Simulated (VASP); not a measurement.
# TiTe2 (R3m) in VASP: single point with HSE06

Aim: the single point of TiTe2 with HSE06.

Program: VASP 6.6.1. These are calculated values, not measurements. Logs are shortened: lines on timing, memory, paths and dates and some standing lists are left out, and cuts for length are marked.

### Step 1. The cell of the first run

Symmetry: R3m, No. 160, trigonal system. Conventional cell: a = 3.760 Å, b = 3.760 Å, c = 20.445 Å, α = 90.00°, β = 90.00°, γ = 120.00°. Within 3.8 Å of Ti (site symmetry 3m) lie 6 Te at 2.78 to 2.80 Å and 6 Ti at 3.76 Å. Te (site symmetry 3m) has 3 Ti at 2.80 Å and 7 Te at 3.50 to 3.76 Å within 3.8 Å. Within 3.8 Å of Te (site symmetry 3m) lie 3 Ti at 2.78 Å and 7 Te at 3.50 to 3.76 Å.

### Step 2. Single point, HSE06

POSCAR reads:

```
TiTe2
1.0
    1.8800618742      1.0854542292      6.8151508202
   -1.8800618742      1.0854542292      6.8151508202
    0.0000000000     -2.1709084583      6.8151508202
Ti Te
1 2
Direct
   -0.0003050365     -0.0003050365     -0.0003050365
    0.4191340035      0.4191340035      0.4191340035
    0.2478376996      0.2478376996      0.2478376996
```

INCAR.step1 reads:

```
PREC     = Accurate       # precision mode
ENCUT    = 450            # plane-wave cutoff, eV
EDIFF    = 1E-5           # SCF threshold, eV
ISMEAR   = -1             # smearing method
SIGMA    = 0.02           # smearing width, eV
LREAL    = F              # projectors in reciprocal space
LASPH    = T              # aspherical terms in the spheres
NELM     = 120            # most SCF steps
ALGO     = Normal         # electronic algorithm
ISIF     = 2              # what is computed and relaxed
LWAVE    = T              # write WAVECAR
LCHARG   = F              # write CHGCAR
NBANDS   = 19             # bands
GGA      = PE             # functional
GGA_COMPAT= F            
KPAR     = 8
```

INCAR.step2 reads:

```
PREC     = Accurate       # precision mode
ENCUT    = 450            # plane-wave cutoff, eV
EDIFF    = 1E-6           # SCF threshold, eV
ISMEAR   = -1             # smearing method
SIGMA    = 0.02           # smearing width, eV
LREAL    = F              # projectors in reciprocal space
LASPH    = T              # aspherical terms in the spheres
NELM     = 120            # most SCF steps
ALGO     = Normal         # electronic algorithm
ISIF     = 2              # what is computed and relaxed
LWAVE    = F              # write WAVECAR
LCHARG   = F              # write CHGCAR
GGA      = PE             # functional
LHFCALC  = T              # exact exchange
HFSCREEN = 0.2079         # screening, 1/A
PRECFOCK = Normal       
NBANDS   = 19             # bands
ISTART   = 1            
GGA_COMPAT= F            
KPAR     = 8
```

KPOINTS reads:

```
regular mesh
0
Gamma
  4 4 4
```

Potentials or basis: VASP PAW PBE potentials, release 64 (Ti_sv, Te).

The run is started by

```sh
cat potpaw_PBE.64/Ti_sv/POTCAR potpaw_PBE.64/Te/POTCAR > POTCAR
cp INCAR.step1 INCAR
mpirun -np 8 vasp_std > vasp.out
cp INCAR.step2 INCAR
mpirun -np 8 vasp_std > vasp.out
```

OUTCAR:

```text
PREC = Accurate
   ENCUT = 450
   EDIFF = 1E-6
   ISMEAR = -1
   LREAL = F
   LASPH = T
   NELM = 120
   ISIF = 2
   GGA = PE
   LHFCALC = T
   HFSCREEN = 0.2079
   PRECFOCK = Normal
   ISTART = 1

 ion  position               nearest neighbor table
   1  1.000  1.000  1.000-   3 2.78   3 2.78   3 2.78   2 2.80   2 2.80   2 2.80
   2  0.419  0.419  0.419-   1 2.80   1 2.80   1 2.80   3 3.50
   3  0.248  0.248  0.248-   1 2.78   1 2.78   1 2.78   2 3.50

  LATTYP: Found a trigonal (rhomboedric) cell.
 ALAT       =     7.1525606769
 COS(alpha) =     0.8618180939

  Lattice vectors:

 A1 = (   1.8800618742,   1.0854542292,   6.8151508202)
 A2 = (  -1.8800618742,   1.0854542292,   6.8151508202)
 A3 = (   0.0000000000,  -2.1709084583,   6.8151508202)

Analysis of symmetry for initial positions (statically):
=====================================================================
 Subroutine PRICEL returns:
 Original cell was already a primitive cell.

 Routine SETGRP: Setting up the symmetry group for a
 trigonal (rhombohedral) supercell.

 Subroutine GETGRP returns: Found  6 space group operations
 (whereof  6 operations were pure point group operations)
 out of a pool of 12 trial point group operations.

The static configuration has the point symmetry C_3v.

Analysis of symmetry for dynamics (positions and initial velocities):
=====================================================================
 Subroutine PRICEL returns:
 Original cell was already a primitive cell.

 Routine SETGRP: Setting up the symmetry group for a
 trigonal (rhombohedral) supercell.

 Subroutine GETGRP returns: Found  6 space group operations
 (whereof  6 operations were pure point group operations)
 out of a pool of 12 trial point group operations.

The dynamic configuration has the point symmetry C_3v.

 Subroutine INISYM returns: Found  6 space group operations
 (whereof  6 operations are pure point group operations),
 and found     1 'primitive' translations

----------------------------------------------------------------------------------------

[... 82 lines left out ...]
   EDIFF  = 0.1E-05   stopping-criterion for ELM
   LREAL  =      F    real-space projection
   EDIFFG = 0.1E-04   stopping-criterion for IOM
   NSW    =      0    number of steps for IOM
   IBRION =     -1    ionic relax: 0-MD 1-quasi-New 2-CG
   NFREE  =      0    steps in history (QN), initial steepest desc. (CG)
   ISIF   =      2    stress and relaxation
   ISYM   =      3    0-nonsym 1-usesym 2-fastsym
   POTIM  = 0.5000    time-step for ionic-motion
   TEBEG  =    0.0;   TEEND  =   0.0 temperature during run
   PSTRESS=    0.0 pullay stress
   NELECT =      24.0000    total number of electrons
   NUPDOWN=      -1.0000    fix difference up-down
   EMIN   =  10.00;   EMAX   =-10.00  energy-range for DOS
   EFERMI =   0.00;   METHOD = LEGACY
   ISMEAR =    -1;   SIGMA  =   0.02  broadening in eV -4-tet -1-fermi 0-gaus
   EFERMI_NEDOS =   21; number of points for ismear=-14 and -15
   IALGO  =     38    algorithm
   IMIX   =      1    mixing-type and parameters
     AMIX     =   0.40;   BMIX     =  1.00
     AMIX_MAG =   1.60;   BMIX_MAG =  1.00
  volume/ion in A,a.u.               =      27.82       187.71
  Fermi-wavevector in a.u.,A,eV,Ry     =   1.080625  2.042086 15.888217  1.167751
  Thomas-Fermi vector in A             =   2.216621
   LORBIT       =      0    0 simple, 1 ext, 2 COOP (PROOUT), +10 PAW based schemes
   GGA     = PE    functional components
   LHFCALC =     T    Hartree Fock is set to
   PRECFOCK=normal    Normal, Fast or Accurate (Low or Medium for compatibility)
   ENCUT4O =  -1.0   cutoff for four orbital integrals eV
   NKREDX  =     1    reduce k-point grid by
   NKREDY  =     1    reduce k-point grid by
   NKREDZ  =     1    reduce k-point grid by
   AEXX    =    0.2500 exact exchange contribution
   HFSCREEN=    0.2079 screening length (either q_TF or 0.3 A-1)
   HFSCREENC=   0.2079 screening length for correlation (either q_TF or 0.3 A-1)
   ENCUTFOCK=  -1.0 apply spherical cutoff to Coloumb kernel
   IVDW    =     0    specifies the selected vdW correction
   LEPSILON=     F    determine dielectric tensor
   LRPA    =     F    only Hartree local field effects (RPA)
 non-spin polarized calculation
  energy-cutoff  :      450.00
  volume of cell :       83.45
 maximum number of plane-waves:      1830
 NGX is ok and might be reduce to    50

 number of electron      24.0000002 magnetization

 Free energy of the ion-electron system (eV)
  ---------------------------------------------------
  ext. energy  EPLUGINS =         0.00000000
  ---------------------------------------------------
  free energy    TOTEN  =       -19.60725659 eV

  energy without entropy =      -19.60513764  energy(sigma->0) =      -19.60619712

 E-fermi :   6.4625     XC(G=0):  -8.0051

 val. band max:        5.7216314618   @ k =   0.2500   0.0000   0.0000
 cond. band min:       6.4992007299   @ k =   0.5000   0.0000   0.0000
 fundamental gap:      0.7775692681
 Fermi energy:         6.4625375360

 k-point     1 :       0.0000    0.0000    0.0000
  band No.  band energies     occupation
      1     -56.1258      2.00000
      2     -30.7845      2.00000
      3     -30.7845      2.00000
      4     -30.6320      2.00000
      5      -7.4773      2.00000
      6      -5.9138      2.00000
[... 263 lines left out ...]
      6      -6.5040      2.00000
[... 11 lines left out ...]
     18      11.9686      0.00000
     19      13.8010      0.00000

------------------------ aborting loop because EDIFF is reached ----------------------------------------

  FORCE on cell =-STRESS in cart. coord.  units (eV):
  Direction    XX          YY          ZZ          XY          YZ          ZX
  --------------------------------------------------------------------------------------
  -------------------------------------------------------------------------------------
  Total        0.0385898      0.0385898     -0.4946697      0.0000000     -0.0000000      0.0000000
  in kB        0.7409230      0.7409230     -9.4976353      0.0000000     -0.0000000      0.0000000
  external PRESSURE =      -2.6719297 kB  Pullay stress =       0.0000000 kB

 VOLUME and BASIS-vectors are now :
 -----------------------------------------------------------------------------
  energy-cutoff  :      450.00
  volume of cell :       83.45
      direct lattice vectors                 reciprocal lattice vectors
     1.880061874  1.085454229  6.815150820     0.265948694  0.153545550  0.048910632
    -1.880061874  1.085454229  6.815150820    -0.265948694  0.153545550  0.048910632
     0.000000000 -2.170908458  6.815150820     0.000000000 -0.307091100  0.048910632

 POSITION                                       TOTAL-FORCE (eV/Angst)
 -----------------------------------------------------------------------------------
      0.00000      0.00000     20.43922         0.000000      0.000000      0.034310
      0.00000      0.00000      8.56938         0.000000     -0.000000     -0.296905
      0.00000      0.00000      5.06715         0.000000      0.000000      0.262595
 -----------------------------------------------------------------------------------
    total drift:                               -0.000001      0.000013      0.000411

  FREE ENERGIE OF THE ION-ELECTRON SYSTEM (eV)
  ---------------------------------------------------
  free  energy   TOTEN  =       -19.6072565942 eV

  energy  without entropy=      -19.6051376380  energy(sigma->0) =      -19.60619712
```

OUTCAR.step1:

```text
PREC = Accurate
   ENCUT = 450
   EDIFF = 1E-5
   ISMEAR = -1
   LREAL = F
   LASPH = T
[... 497 lines left out ...]
      0.00000      0.00000     20.43922         0.000000     -0.000000     -0.052772
      0.00000      0.00000      8.56938         0.000000      0.000000      0.148425
      0.00000      0.00000      5.06715         0.000000     -0.000000     -0.095653
 -----------------------------------------------------------------------------------
    total drift:                                0.000000      0.000000      0.000836

  FREE ENERGIE OF THE ION-ELECTRON SYSTEM (eV)
  ---------------------------------------------------
  free  energy   TOTEN  =       -15.8751641845 eV

  energy  without entropy=      -15.8723555553  energy(sigma->0) =      -15.87375987
```

OSZICAR.step1:

```text
N       E                     dE             d eps       ncg     rms          rms(c)
DAV:   1     0.165163568879E+03    0.16516E+03   -0.99005E+03   494   0.104E+03
DAV:   2    -0.322696226529E+01   -0.16839E+03   -0.16384E+03   530   0.276E+02
DAV:   3    -0.175766170063E+02   -0.14350E+02   -0.13949E+02   757   0.786E+01
DAV:   4    -0.180530320570E+02   -0.47642E+00   -0.47452E+00   678   0.137E+01
DAV:   5    -0.180684716424E+02   -0.15440E-01   -0.15436E-01   703   0.233E+00    0.119E+01
DAV:   6    -0.185267179362E+02   -0.45825E+00   -0.37408E+01   567   0.372E+01    0.160E+01
DAV:   7    -0.161626093797E+02    0.23641E+01   -0.36403E+01   624   0.332E+01    0.574E+00
DAV:   8    -0.158786237362E+02    0.28399E+00   -0.13382E+00   594   0.778E+00    0.207E+00
DAV:   9    -0.158985427027E+02   -0.19919E-01   -0.39424E-01   659   0.388E+00    0.172E+00
DAV:  10    -0.158839973173E+02    0.14545E-01   -0.34163E-01   584   0.398E+00    0.881E-01
DAV:  11    -0.158770118299E+02    0.69855E-02   -0.18264E-02   561   0.966E-01    0.545E-01
DAV:  12    -0.158757662734E+02    0.12456E-02   -0.23429E-03   640   0.274E-01    0.310E-01
DAV:  13    -0.158752417541E+02    0.52452E-03   -0.13535E-03   685   0.199E-01    0.105E-01
DAV:  14    -0.158751733427E+02    0.68411E-04   -0.17169E-04   640   0.728E-02    0.486E-02
DAV:  15    -0.158751641845E+02    0.91582E-05   -0.10643E-05   304   0.224E-02
   1 F= -.15875164E+02 E0= -.15873760E+02  d E =-.280863E-02
```

It took 35 min on 8 MPI ranks of Intel Xeon Platinum 8259CL at 2.50GHz (Skylake/Cascade Lake), shared host; peak memory 0.47 GiB.

What came out:

- Free energy: -19.6073 eV
- Pressure: -0.3 GPa
- Largest force: 0.297 eV/Å
- Band gap on the k mesh: zero (bands 12 and 13 overlap by 0.03 eV)

Forces on the atoms (eV/Å):
```
Ti   0.000  0.000  0.034
Te   0.000  0.000 -0.297
Te   0.000  0.000  0.263
```

Levels at points of the mesh, in eV from the Fermi level:
| k point | band 8 | band 9 | band 10 | band 11 | band 12 | band 13 | band 14 | band 15 | band 16 | band 17 |
| --- | --- | --- | --- | --- | --- | --- | --- | --- | --- | --- |
| (0.00, 0.00, 0.00) | -1.65 | -1.65 | -1.05 | -1.05 | 0.06 | 0.93 | 2.42 | 2.42 | 3.09 | 3.09 |
| (0.50, 0.00, 0.00) | -4.89 | -3.93 | -2.53 | -1.31 | -1.25 | 0.04 | 1.83 | 2.29 | 2.92 | 2.96 |
| (0.50, 0.50, 0.00) | -5.07 | -3.38 | -2.34 | -2.01 | -1.59 | 0.07 | 1.79 | 2.30 | 2.68 | 3.49 |
| (0.50, 0.50, 0.50) | -3.03 | -1.71 | -1.71 | -0.99 | -0.99 | 1.55 | 2.64 | 2.64 | 2.87 | 2.87 |

Caveat: the k points lie up to 0.49 Å⁻¹ apart; the PAW data sets were made with another functional, which shifts forces and pressure a little; spin-orbit coupling is left out, which moves the levels of the heavy elements.

The gap in the log of VASP goes by the Fermi energy; the results here count the filled bands.